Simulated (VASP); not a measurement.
# ScAsS (P2) in VASP: relaxation of cell and atoms with PBE

Aim: the relaxation of cell and atoms of ScAsS with PBE.

Everything below comes from runs of VASP 6.6.1. Logs are shortened: lines on timing, memory, paths and dates and some standing lists are left out, and cuts for length are marked.

## (1) The cell of the first run

The structure is monoclinic, space group P2 (No. 3). Conventional cell: a = 3.643 Å, b = 3.963 Å, c = 8.900 Å, α = 90.00°, β = 100.48°, γ = 90.00°. Sc (site symmetry 1) has 3 S at 2.62 to 2.75 Å and 4 As at 2.71 to 2.86 Å within 3.5 Å. As (site symmetry 1) has 2 S at 2.33 to 3.08 Å and 4 Sc at 2.71 to 2.86 Å within 3.1 Å. Within 3.1 Å of S (site symmetry 2) lie 2 As at 2.33 Å and 2 Sc at 2.75 Å. Within 3.5 Å of S (site symmetry 2) lie 4 Sc at 2.62 to 2.66 Å and 4 As at 3.08 to 3.45 Å.

## (2) Relaxation of cell and atoms, PBE

INCAR reads:

```
SYSTEM = ScAsS
ALGO = Fast ; EDIFF = 1E-7
EDIFFG = -0.01 ; ENCUT = 600
GGA = PE ; IBRION = 2
ISIF = 3 ; ISMEAR = 0
LASPH = .TRUE. ; LCHARG = .FALSE.
LREAL = .FALSE. ; LWAVE = .FALSE.
NELM = 60 ; NSW = 100
PREC = Accurate ; SIGMA = 0.1
```

KPOINTS reads:

```
k-points
0
G
  10 10 4
  0 0 0
```

POSCAR reads:

```
ScAsS
1.0
    3.6425404978      0.0000000000      0.0060632526
    0.0000000000      3.9631534980      0.0000000000
   -1.6331191698      0.0000000000      8.7493502217
Sc As S
2 2 2
Direct
    0.8969611488      0.5170350106      0.7855564329
    0.1030388512      0.5170350106      0.2144435671
    0.3357423346      0.0223298725      0.7051538300
    0.6642576654      0.0223298725      0.2948461700
    0.0000000000      0.3202095474      0.5000000000
    0.5000000000      0.6005881841      0.0000000000
```

Potentials or basis: VASP PAW PBE potentials, release 64 (Sc_sv, As, S).

Command:

```console
> cat potpaw_PBE.64/Sc_sv/POTCAR potpaw_PBE.64/As/POTCAR potpaw_PBE.64/S/POTCAR > POTCAR
> mpirun -np 1 vasp_std > vasp.out
```

OUTCAR:

```text
SYSTEM = ScAsS
   EDIFF = 1E-7
   EDIFFG = -0.01
   ENCUT = 600
   GGA = PE
   IBRION = 2
   ISIF = 3
   ISMEAR = 0
   LASPH = .TRUE.
   LREAL = .FALSE.
   NELM = 60
   NSW = 100
   PREC = Accurate

 ion  position               nearest neighbor table
   1  0.897  0.517  0.786-   6 2.62   6 2.66   3 2.71   3 2.74   5 2.75   3 2.83   3 2.86
   2  0.103  0.517  0.214-   6 2.62   6 2.66   4 2.71   4 2.74   5 2.75   4 2.83   4 2.86
   3  0.336  0.022  0.705-   5 2.33   1 2.71   1 2.74   1 2.83   1 2.86
   4  0.664  0.022  0.295-   5 2.33   2 2.71   2 2.74   2 2.83   2 2.86
   5  0.000  0.320  0.500-   3 2.33   4 2.33   1 2.75   2 2.75
   6  0.500  0.601  0.000-   1 2.62   2 2.62   2 2.66   1 2.66

  LATTYP: Found a simple monoclinic cell.
 ALAT       =     3.6425455441
 B/A-ratio  =     1.0880175553
 C/A-ratio  =     2.4434728343
 COS(beta)  =    -0.1818504719

  Lattice vectors:

 A1 = (   3.6425404978,   0.0000000000,   0.0060632526)
 A2 = (   0.0000000000,   3.9631534980,   0.0000000000)
 A3 = (  -1.6331191698,   0.0000000000,   8.7493502217)

Analysis of symmetry for initial positions (statically):
=====================================================================
 Subroutine PRICEL returns:
 Original cell was already a primitive cell.

 Routine SETGRP: Setting up the symmetry group for a
 simple monoclinic supercell.

 Subroutine GETGRP returns: Found  2 space group operations
 (whereof  2 operations were pure point group operations)
 out of a pool of  4 trial point group operations.

The static configuration has the point symmetry C_2 .

Analysis of symmetry for dynamics (positions and initial velocities):
=====================================================================
 Subroutine PRICEL returns:
 Original cell was already a primitive cell.

 Routine SETGRP: Setting up the symmetry group for a
 simple monoclinic supercell.

 Subroutine GETGRP returns: Found  2 space group operations
 (whereof  2 operations were pure point group operations)
 out of a pool of  4 trial point group operations.

The dynamic configuration has the point symmetry C_2 .

 Subroutine INISYM returns: Found  2 space group operations
 (whereof  2 operations are pure point group operations),
 and found     1 'primitive' translations

----------------------------------------------------------------------------------------

[... 108 lines left out ...]
   POTIM  = 0.5000    time-step for ionic-motion
   TEBEG  =    0.0;   TEEND  =   0.0 temperature during run
   PSTRESS=    0.0 pullay stress
   NELECT =      44.0000    total number of electrons
   NUPDOWN=      -1.0000    fix difference up-down
   EMIN   =  10.00;   EMAX   =-10.00  energy-range for DOS
   EFERMI =   0.00;   METHOD = LEGACY
   ISMEAR =     0;   SIGMA  =   0.10  broadening in eV -4-tet -1-fermi 0-gaus
   EFERMI_NEDOS =   21; number of points for ismear=-14 and -15
   IALGO  =     68    algorithm
   IMIX   =      4    mixing-type and parameters
     AMIX     =   0.40;   BMIX     =  1.00
     AMIX_MAG =   1.60;   BMIX_MAG =  1.00
  volume/ion in A,a.u.               =      21.06       142.10
  Fermi-wavevector in a.u.,A,eV,Ry     =   1.151791  2.176570 18.049799  1.326623
  Thomas-Fermi vector in A             =   2.288446
   LORBIT       =      0    0 simple, 1 ext, 2 COOP (PROOUT), +10 PAW based schemes
   GGA     = PE    functional components
   LHFCALC =     F    Hartree Fock is set to
   AEXX    =    0.0000 exact exchange contribution
   IVDW    =     0    specifies the selected vdW correction
   LEPSILON=     F    determine dielectric tensor
   LRPA    =     F    only Hartree local field effects (RPA)
 conjugate gradient relaxation of ions
 non-spin polarized calculation
 RMM-DIIS sequential band-by-band and
 Gauss-broadening in eV      SIGMA  =   0.10
  energy-cutoff  :      600.00
  volume of cell :      126.34
 maximum number of plane-waves:      4246
 NGX is ok and might be reduce to    30
   NGX = 15   NGY = 15   NGZ = 35

--------------------------------------- Ionic step        1  -------------------------------------------

 number of electron      43.9999998 magnetization

 Free energy of the ion-electron system (eV)
  ---------------------------------------------------
  ext. energy  EPLUGINS =         0.00000000
  ---------------------------------------------------
  free energy    TOTEN  =       -36.03068214 eV

  energy without entropy =      -36.02893868  energy(sigma->0) =      -36.02981041

------------------------ aborting loop because EDIFF is reached ----------------------------------------

  FORCE on cell =-STRESS in cart. coord.  units (eV):
  Direction    XX          YY          ZZ          XY          YZ          ZX
  --------------------------------------------------------------------------------------
  -------------------------------------------------------------------------------------
  Total        0.1762161      0.1574801      0.1713728      0.0000000      0.0000000      0.0037782
  in kB        2.2346018      1.9970106      2.1731833      0.0000000      0.0000000      0.0479114
  external PRESSURE =       2.1349319 kB  Pullay stress =       0.0000000 kB
[... 67 lines left out ...]
--------------------------------------- Ionic step        3  -------------------------------------------

 number of electron      43.9999998 magnetization

 Free energy of the ion-electron system (eV)
  ---------------------------------------------------
  ext. energy  EPLUGINS =         0.00000000
  ---------------------------------------------------
  free energy    TOTEN  =       -36.03092556 eV

  energy without entropy =      -36.02917500  energy(sigma->0) =      -36.03005028

 E-fermi :   4.7786     XC(G=0):  -9.8795

 val. band max:        4.7648931552   @ k =   0.0000   0.1000   0.0000
 cond. band min:       4.8526925438   @ k =   0.0000   0.1000   0.2500
 fundamental gap:      0.0877993885
 Fermi energy:         4.7785925442

 k-point     1 :       0.0000    0.0000    0.0000
  band No.  band energies     occupation
      1     -45.0593      2.00000
      2     -45.0574      2.00000
      3     -23.7855      2.00000
      4     -23.7480      2.00000
      5     -23.6639      2.00000
      6     -23.6612      2.00000
[... 685 lines left out ...]
     25       6.6257      0.00000
     26       6.6340      0.00000

 [... further k-points ...]

------------------------ aborting loop because EDIFF is reached ----------------------------------------

  FORCE on cell =-STRESS in cart. coord.  units (eV):
  Direction    XX          YY          ZZ          XY          YZ          ZX
  --------------------------------------------------------------------------------------
  -------------------------------------------------------------------------------------
  Total        0.0012969      0.0020618     -0.0155674      0.0000000      0.0000000     -0.0077734
  in kB        0.0164029      0.0260778     -0.1968967      0.0000000      0.0000000     -0.0983184
  external PRESSURE =      -0.0514720 kB  Pullay stress =       0.0000000 kB
[... 21 lines left out ...]
  FREE ENERGIE OF THE ION-ELECTRON SYSTEM (eV)
  ---------------------------------------------------
  free  energy   TOTEN  =       -36.0309255593 eV

  energy  without entropy=      -36.0291750041  energy(sigma->0) =      -36.03005028

 reached required accuracy - stopping structural energy minimisation
```

Run time: 22 min. Hardware: 1 thread of Oxide Virtual Turin-like, shared host; peak memory 0.61 GiB.

Results:

* Free energy: -36.0309 eV
* Relaxed volume: 21.11 Å³/atom
* Relaxed cell: a = 3.646 Å, b = 3.966 Å, c = 8.908 Å, α = 90.00°, β = 100.48°, γ = 90.00°
* Space group after relaxing (to 0.1 Å): P2 (No. 3)
* Energy gained by relaxing: 0.0 meV/atom
* Ionic steps: 3
* Pressure after relaxing: 0.0 GPa
* Largest force after relaxing: 0.008 eV/Å
* Band gap on the k mesh: 0.02 eV

Forces in eV/Å, atoms in the order of the input:
```
Sc   0.004 -0.003  0.000
Sc  -0.004 -0.003  0.000
As   0.000  0.000  0.001
As   0.000  0.000 -0.001
S    0.000 -0.002  0.000
S    0.000  0.008  0.000
```

The path:
```csv
step,energy change (eV),largest force (eV/Å),pressure (GPa),volume (Å³)
1,0.0000,0.0220,0.21,126.34
2,-0.0002,0.0126,-0.11,126.86
3,-0.0002,0.0083,-0.01,126.67
```

Final structure:
```
Sc As S
1.0
     3.64586    0.00000    0.00614
     0.00000    3.96638    0.00000
    -1.63444    0.00000    8.75707
Sc As S
2 2 2
Direct
  0.89695 0.51705 0.78556
  0.10305 0.51705 0.21444
  0.33587 0.02221 0.70518
  0.66413 0.02221 0.29482
  0.00000 0.32035 0.50000
  0.50000 0.60067 0.00000
```

Levels at points of the mesh, in eV from the valence-band top:
```tsv
k point	band 20	band 21	band 22	band 23	band 24	band 25
(0.00, 0.00, 0.00)	-0.67	-0.52	-0.09	0.12	0.90	1.38
(0.50, 0.00, 0.00)	-1.87	-1.80	-0.67	1.33	1.84	1.96
(0.00, 0.50, 0.00)	-1.74	-1.10	-0.81	1.21	1.49	1.77
(0.50, 0.50, 0.00)	-1.84	-1.61	-0.74	0.52	1.56	1.87
(0.00, 0.00, 0.50)	-0.83	-0.56	-0.10	0.19	0.56	1.75
(0.50, 0.00, 0.50)	-2.09	-1.35	-0.80	0.81	1.55	1.87
(0.00, 0.50, 0.50)	-1.16	-0.73	-0.68	0.96	1.03	1.70
(0.50, 0.50, 0.50)	-1.96	-1.63	-1.58	0.48	1.83	2.11
```

Caveat: the smearing spreads over this small gap.

The gap in the log of VASP goes by the Fermi energy; the results here count the filled bands.